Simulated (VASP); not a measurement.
Here is a VASP 6.6.1 calculation.

File INCAR:

```
SYSTEM = Ga2O3
PREC = Accurate
ENCUT = 600
EDIFF = 1E-6
ISMEAR = 0
SIGMA = 0.05
LREAL = .False.
LASPH = .True.
NELM = 120
ALGO = Normal
ISIF = 2
LWAVE = .False.
LCHARG = .False.
GGA = PE
NBANDS = 55
GGA_COMPAT = .False.
```

The input KPOINTS:

```
regular mesh
0
Gamma
  6 6 6
  0 0 0
```

Contents of POSCAR:

```
Ga2O3
1.0
    2.5287245564      1.4599598033      4.5410352127
   -2.5287245564      1.4599598033      4.5410352127
    0.0000000000     -2.9199196066      4.5410352127
Ga O
4 6
Direct
    0.3411878136      0.3411878136      0.3411878136
    0.1294503058      0.1294503058      0.1294503058
    0.6588121864      0.6588121864      0.6588121864
    0.8705496942      0.8705496942      0.8705496942
    0.5493385973      0.9429919309      0.2579125348
    0.2579125348      0.5493385973      0.9429919309
    0.9429919309      0.2579125348      0.5493385973
    0.4506614027      0.0570080691      0.7420874652
    0.7420874652      0.4506614027      0.0570080691
    0.0570080691      0.7420874652      0.4506614027
```

Potentials or basis: VASP PAW PBE potentials, release 64 (Ga_d, O).

Run with:

```sh
$ cat potpaw_PBE.64/Ga_d/POTCAR potpaw_PBE.64/O/POTCAR > POTCAR
$ mpirun -np 1 vasp_std > vasp.out
```

Task: Predict the largest force.

Result: 1.367 eV/Å.

Task: Predict the pressure.

Result: 3.3 GPa.

Task: What does it give for the band gap on the k mesh?

Result: 2.36 eV (least direct gap 2.57 eV).

Forces in eV/Å, atoms in the order of the input:
```
Ga   0.000  0.000  1.367
Ga   0.000  0.000  0.836
Ga   0.000  0.000 -1.367
Ga   0.000  0.000 -0.836
O    0.315  0.063 -0.071
O   -0.212  0.241 -0.071
O   -0.103 -0.304 -0.071
O   -0.315 -0.063  0.071
O    0.212 -0.241  0.071
O    0.103  0.304  0.071
```

Caveat: the cell stands under pressure; forces of over 1 eV/Å act on the atoms, so gaps and moduli don't describe the material at rest. A k mesh can miss the band edges.

Time and hardware: the PBE single point behind this (10 atoms in its input) took 6.2 min on one MPI rank of virtual AMD Turin. The host was shared, so the time is rough.
